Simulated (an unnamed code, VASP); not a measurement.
**ZnSe in VASP and in the unnamed code**

```xyz
16
Lattice="0.0000 5.6676 5.6676 5.6676 0.0000 5.6676 5.6676 5.6676 0.0000" Properties=species:S:1:pos:R:3 pbc="T T T"
Zn    0.0000    0.0000    0.0000
Zn    2.8338    2.8338    0.0000
Zn    2.8338    0.0000    2.8338
Zn    5.6676    2.8338    2.8338
Zn    0.0000    2.8338    2.8338
Zn    2.8338    5.6676    2.8338
Zn    2.8338    2.8338    5.6676
Zn    5.6676    5.6676    5.6676
Se    1.4169    1.4169    1.4169
Se    4.2507    4.2507    1.4169
Se    4.2507    1.4169    4.2507
Se    7.0845    4.2507    4.2507
Se    1.4169    4.2507    4.2507
Se    4.2507    7.0845    4.2507
Se    4.2507    4.2507    7.0845
Se    7.0845    7.0845    7.0845
```

Alike in both runs: task electric field gradients; functional LDA; k mesh 4 × 4 × 4; no spin polarisation.

|  | VASP | unnamed code |
| --- | --- | --- |
| version | VASP 6.6.1 | unnamed code |
| potentials or method | VASP PAW LDA potentials, release 64 (Zn, Se) | plane-wave PAW, scalar-relativistic |
| plane-wave cutoff (eV) | 400 | 420 |
| occupations | gaussian, width 0.01 eV | fixed |
| valence electrons in the cell | 144 | 224 |

The unnamed code gave:

| Property | Result |
| --- | --- |
| gap on the k mesh at the Fermi level (eV) | 1.03 |

Problem. Estimate VASP's values.

Solution. gap on the k mesh at the Fermi level (eV): 1.07.

The unnamed code warns that its potentials were made for another functional, while VASP's fit it. LDA's correlation is that of Perdew and Zunger in VASP and of Perdew and Wang (1992) in the unnamed code. VASP's potentials hold 144 valence electrons a cell and the unnamed code's 224, so a difference there can come from the potentials and not from the codes.

Run times:

|  | VASP | unnamed code |
| --- | --- | --- |
| wall time | not given | 41 s |
| run on | 1 core | 3 threads |
| processor | virtual AMD Turin | Intel Xeon at 2.3 GHz |
| launch command | `mpirun -np 1 vasp_std > vasp.out` | `dft run input.yaml --threads 3 --pin off --max-ram 5120MiB --backend cpu --events-out ev --progress --plain --runs-dir out` |

Each time is that of a single run on a shared host, so it is rough. A time includes anything else that the run computed. The unnamed code was a development build. These times show the scale of the cost.
